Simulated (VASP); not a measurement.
# PbO2 in VASP: further runs

Aim: see how the results for PbO2 move with the level of theory and the settings. Levels: PBE, r2SCAN. Tasks: single point.

Everything below comes from runs of VASP 6.6.1. Logs are shortened: lines on timing, memory, paths and dates and some standing lists are left out, and cuts for length are marked.

### 1 The cell of the first run

The cell holds a slab with vacuum, 3 atoms: a = 3.227 Å, b = 3.227 Å, c = 29.161 Å, α = 90.00°, β = 90.00°, γ = 120.00°.

### 2 Single point, PBE

INCAR

```
SYSTEM = PbO2
PREC = Accurate
ENCUT = 520
EDIFF = 1E-6
ISMEAR = -1
SIGMA = 0.02
LREAL = .FALSE.
LASPH = .TRUE.
NELM = 60
ALGO = Normal
ISIF = 2
LWAVE = .FALSE.
LCHARG = .FALSE.
LDIPOL = .TRUE.
IDIPOL = 3
DIPOL = 0.5 0.5 0.309
GGA = PE
NBANDS = 20
```

KPOINTS

```
Automatic mesh
0
G
  12 12 1
  0 0 0
```

POSCAR

```
PbO2
1.0
    3.2266568049      0.0000000000      0.0000000000
   -1.6133284024      2.7943667623      0.0000000000
    0.0000000000      0.0000000000     29.1605373616
Pb O
1 2
Direct
    0.3333333333      0.6666666667      0.3086362877
    0.6666666667      0.3333333333      0.3521443998
    0.6666666667      0.3333333333      0.2651281757
```

Potentials or basis: VASP PAW PBE potentials, release 64 (Pb_d, O).

On the command line:

```
> cat potpaw_PBE.64/Pb_d/POTCAR potpaw_PBE.64/O/POTCAR > POTCAR
> mpirun -np 1 vasp_std > vasp.out
```

OUTCAR:

```text
SYSTEM = PbO2
   PREC = Accurate
   ENCUT = 520
   EDIFF = 1E-6
   ISMEAR = -1
   LREAL = .FALSE.
   LASPH = .TRUE.
   NELM = 60
   ISIF = 2
   GGA = PE

 ion  position               nearest neighbor table
   1  0.333  0.667  0.309-   3 2.25   3 2.25   3 2.25   2 2.25   2 2.25   2 2.25
   2  0.667  0.333  0.352-   1 2.25   1 2.25   1 2.25
   3  0.667  0.333  0.265-   1 2.25   1 2.25   1 2.25

  LATTYP: Found a hexagonal cell.
 ALAT       =     3.2266568049
 C/A-ratio  =     9.0373842416

  Lattice vectors:

 A1 = (   3.2266568049,   0.0000000000,   0.0000000000)
 A2 = (  -1.6133284024,   2.7943667623,   0.0000000000)
 A3 = (   0.0000000000,   0.0000000000,  29.1605373616)

Analysis of symmetry for initial positions (statically):
=====================================================================
 Subroutine PRICEL returns:
 Original cell was already a primitive cell.

 Routine SETGRP: Setting up the symmetry group for a
 hexagonal supercell.

 Subroutine GETGRP returns: Found 12 space group operations
 (whereof  6 operations were pure point group operations)
 out of a pool of 24 trial point group operations.

The static configuration has the point symmetry C_3v.
 The point group associated with its full space group is D_3h.

Analysis of symmetry for dynamics (positions and initial velocities):
=====================================================================
 Subroutine PRICEL returns:
 Original cell was already a primitive cell.

 Routine SETGRP: Setting up the symmetry group for a
 hexagonal supercell.

 Subroutine GETGRP returns: Found 12 space group operations
 (whereof  6 operations were pure point group operations)
 out of a pool of 24 trial point group operations.

The dynamic configuration has the point symmetry C_3v.
 The point group associated with its full space group is D_3h.

 Subroutine INISYM returns: Found 12 space group operations
 (whereof  6 operations are pure point group operations),
 and found     1 'primitive' translations

----------------------------------------------------------------------------------------

                                     Primitive cell

  volume of cell :     262.9249

  direct lattice vectors                    reciprocal lattice vectors
     3.226656805  0.000000000  0.000000000     0.309918303  0.178931415  0.000000000
    -1.613328402  2.794366762  0.000000000     0.000000000  0.357862831  0.000000000
[... 85 lines left out ...]
   IBRION =     -1    ionic relax: 0-MD 1-quasi-New 2-CG
   NFREE  =      0    steps in history (QN), initial steepest desc. (CG)
   ISIF   =      2    stress and relaxation
   ISYM   =      2    0-nonsym 1-usesym 2-fastsym
   POTIM  = 0.5000    time-step for ionic-motion
   TEBEG  =    0.0;   TEEND  =   0.0 temperature during run
   PSTRESS=    0.0 pullay stress
   NELECT =      26.0000    total number of electrons
   NUPDOWN=      -1.0000    fix difference up-down
   EMIN   =  10.00;   EMAX   =-10.00  energy-range for DOS
   EFERMI =   0.00;   METHOD = LEGACY
   ISMEAR =    -1;   SIGMA  =   0.02  broadening in eV -4-tet -1-fermi 0-gaus
   EFERMI_NEDOS =   21; number of points for ismear=-14 and -15
   IALGO  =     38    algorithm
   IMIX   =      4    mixing-type and parameters
     AMIX     =   0.40;   BMIX     =  1.00
     AMIX_MAG =   1.60;   BMIX_MAG =  1.00
  volume/ion in A,a.u.               =      87.64       591.43
  Fermi-wavevector in a.u.,A,eV,Ry     =   0.757046  1.430609  7.797745  0.573118
  Thomas-Fermi vector in A             =   1.855303
   LORBIT       =      0    0 simple, 1 ext, 2 COOP (PROOUT), +10 PAW based schemes
   GGA     = PE    functional components
   LHFCALC =     F    Hartree Fock is set to
   AEXX    =    0.0000 exact exchange contribution
   IVDW    =     0    specifies the selected vdW correction
   LEPSILON=     F    determine dielectric tensor
   LRPA    =     F    only Hartree local field effects (RPA)
 non-spin polarized calculation
  energy-cutoff  :      520.00
  volume of cell :      262.92
 maximum number of plane-waves:      7158
 NGX is ok and might be reduce to    24
   NGX = 11   NGY = 11   NGZ =109

 dipolmoment           0.000000      0.000000      0.000001 electrons x Angstroem

 number of electron      26.0000002 magnetization

 dipolmoment           0.000000      0.000000     -0.000002 electrons x Angstroem

 Free energy of the ion-electron system (eV)
  ---------------------------------------------------
  ext. energy  EPLUGINS =         0.00000000
  ---------------------------------------------------
  free energy    TOTEN  =       -14.51267192 eV

  energy without entropy =      -14.51148291  energy(sigma->0) =      -14.51207742

 E-fermi :  -6.2247     XC(G=0):  -2.0897

 val. band max:       -6.2508947174   @ k =   0.0000   0.0000   0.0000
 cond. band min:      -5.8850490543   @ k =   0.0833  -0.0000   0.0000
 fundamental gap:      0.3658456631
 Fermi energy:        -6.2246876344

 k-point     1 :       0.0000    0.0000    0.0000
  band No.  band energies     occupation
      1     -24.5192      2.00000
      2     -22.7733      2.00000
      3     -22.3011      2.00000
      4     -22.3011      2.00000
      5     -22.0442      2.00000
      6     -21.8200      2.00000
[... 426 lines left out ...]
     19       6.4954      0.00000
     20       6.7338      0.00000

------------------------ aborting loop because EDIFF is reached ----------------------------------------

 vacuum level on the upper side and lower side of the slab       (xc-potential included)        -0.151        -0.152

  FORCE on cell =-STRESS in cart. coord.  units (eV):
  Direction    XX          YY          ZZ          XY          YZ          ZX
  --------------------------------------------------------------------------------------
  -------------------------------------------------------------------------------------
  Total        1.6225822      1.6225822      1.2473408      0.0000000      0.0000000      0.0000000
  in kB        9.8874795      9.8874795      7.6008821      0.0000000      0.0000000      0.0000000
  external PRESSURE =       9.1252803 kB  Pullay stress =       0.0000000 kB

 VOLUME and BASIS-vectors are now :
 -----------------------------------------------------------------------------
  energy-cutoff  :      520.00
  volume of cell :      262.92
      direct lattice vectors                 reciprocal lattice vectors
     3.226656805  0.000000000  0.000000000     0.309918303  0.178931415  0.000000000
    -1.613328402  2.794366762  0.000000000     0.000000000  0.357862831  0.000000000
     0.000000000  0.000000000 29.160537362     0.000000000  0.000000000  0.034292921

 POSITION                                       TOTAL-FORCE (eV/Angst)
 -----------------------------------------------------------------------------------
     -0.00000      1.86291      9.00000        -0.000000     -0.000000      0.000000
      1.61333      0.93146     10.26872         0.000000      0.000000      0.515328
      1.61333      0.93146      7.73128         0.000000      0.000000     -0.515328
 -----------------------------------------------------------------------------------
    total drift:                               -0.000001     -0.000000     -0.000201

  FREE ENERGIE OF THE ION-ELECTRON SYSTEM (eV)
  ---------------------------------------------------
  free  energy   TOTEN  =       -14.5126719166 eV

  energy  without entropy=      -14.5114829149  energy(sigma->0) =      -14.51207742

 vacuum level on the upper side and lower side of the slab         1.906         1.905
```

stdout:

```text
POSCAR found type information on POSCAR PbO
 POSCAR found :  2 types and       3 ions
 scaLAPACK will be used
 LDA part: xc-table for (Slater+PW92), standard interpolation
 POSCAR, INCAR and KPOINTS ok, starting setup
 FFT: planning ... GRIDC
 FFT: planning ... GRID_SOFT
 FFT: planning ... GRID
 WAVECAR not read
 entering main loop
```

Run time: 80 s. Hardware: 1 thread of Intel Xeon Platinum 8559C (Emerald Rapids), shared host; peak memory 0.39 GiB.

What came out:

```yaml
Free_energy: -14.5127 eV
Largest_force: 0.515 eV/Å
```

Forces on the atoms (eV/Å):
```
Pb   0.000  0.000  0.000
O    0.000  0.000  0.515
O    0.000  0.000 -0.515
```

Levels at points of the mesh, in eV from the Fermi level:
```
           k point  band 10  band 11  band 12  band 13  band 14  band 15  band 16  band 17
(0.00, 0.00, 0.00)    -1.16    -0.80    -0.80    -0.68    -0.03     5.31     7.91     8.18
(0.50, 0.00, 0.00)    -3.15    -2.44    -0.75    -0.10     2.17     4.57     9.05    10.14
```

Caveat: spin-orbit coupling is left out, which moves the levels of the heavy elements.

### 3 Single point, r2SCAN

POSCAR is that of step 2.

INCAR.step1

```
SYSTEM = PbO2
ALGO     = Normal         ! electronic algorithm
DIPOL    = 0.5 0.5 0.309
EDIFF    = 1E-4           ! SCF threshold, eV
ENCUT    = 520            ! plane-wave cutoff, eV
GGA      = PE             ! functional
IDIPOL   = 3            
ISMEAR   = -1             ! smearing method
LASPH    = .True.         ! aspherical terms in the spheres
LCHARG   = .False.        ! write CHGCAR
LDIPOL   = .True.       
LREAL    = .False.        ! projectors in reciprocal space
LWAVE    = .True.         ! write WAVECAR
NBANDS   = 20             ! bands
NELM     = 60             ! most SCF steps
PREC     = Accurate       ! precision mode
SIGMA    = 0.02           ! smearing width, eV
```

INCAR.step2

```
SYSTEM = PbO2
ALGO     = Normal         ! electronic algorithm
DIPOL    = 0.5 0.5 0.309
EDIFF    = 1E-6           ! SCF threshold, eV
ENCUT    = 520            ! plane-wave cutoff, eV
IDIPOL   = 3            
ISIF     = 2              ! what is computed and relaxed
ISMEAR   = -1             ! smearing method
ISTART   = 1            
LASPH    = .True.         ! aspherical terms in the spheres
LCHARG   = .True.         ! write CHGCAR
LDIPOL   = .True.       
LELF     = .True.         ! ELF
LMIXTAU  = .True.       
LREAL    = .False.        ! projectors in reciprocal space
LVACPOTAV= .True.       
LVHAR    = .True.       
LWAVE    = .False.        ! write WAVECAR
METAGGA  = R2SCAN         ! meta-GGA
NBANDS   = 20             ! bands
NELM     = 60             ! most SCF steps
PREC     = Accurate       ! precision mode
SIGMA    = 0.02           ! smearing width, eV
```

KPOINTS

```
k-points
0
Gamma
  12 12 1
  0 0 0
```

Potentials or basis: VASP PAW PBE potentials, release 64 (Pb_d, O).

On the command line:

```
> cat potpaw_PBE.64/Pb_d/POTCAR potpaw_PBE.64/O/POTCAR > POTCAR
> cp INCAR.step1 INCAR
> mpirun -np 1 vasp_std > vasp.out
> cp INCAR.step2 INCAR
> mpirun -np 1 vasp_std > vasp.out
```

Run time: 4.9 min. Hardware: 1 thread of Intel Xeon Platinum 8559C (Emerald Rapids), shared host; peak memory 0.43 GiB.

It converged, with:

| Item | Value |
| --- | --- |
| Free energy | -69.3984 eV |
| Largest force | 0.094 eV/Å |
| Band gap on the k mesh | 0.22 eV, indirect (least direct gap 0.86 eV) |
| Ionisation potential of the upper face | 8.75 eV |

Forces in eV/Å, atoms in the order of the input:
```
Pb   0.000  0.000  0.000
O    0.000  0.000  0.094
O    0.000  0.000 -0.094
```

Levels at points of the mesh, in eV from the valence-band top:
```tsv
k point	band 9	band 10	band 11	band 12	band 13	band 14	band 15	band 16	band 17	band 18
(0.00, 0.00, 0.00)	-1.11	-1.11	-0.73	-0.73	-0.64	0.22	6.03	8.71	8.88	8.96
(0.50, 0.00, 0.00)	-3.28	-3.13	-2.42	-0.68	-0.05	2.54	5.13	9.88	10.96	12.67
```

Caveat: the PAW data sets were made with another functional, which shifts forces and pressure a little; spin-orbit coupling is left out, which moves the levels of the heavy elements.
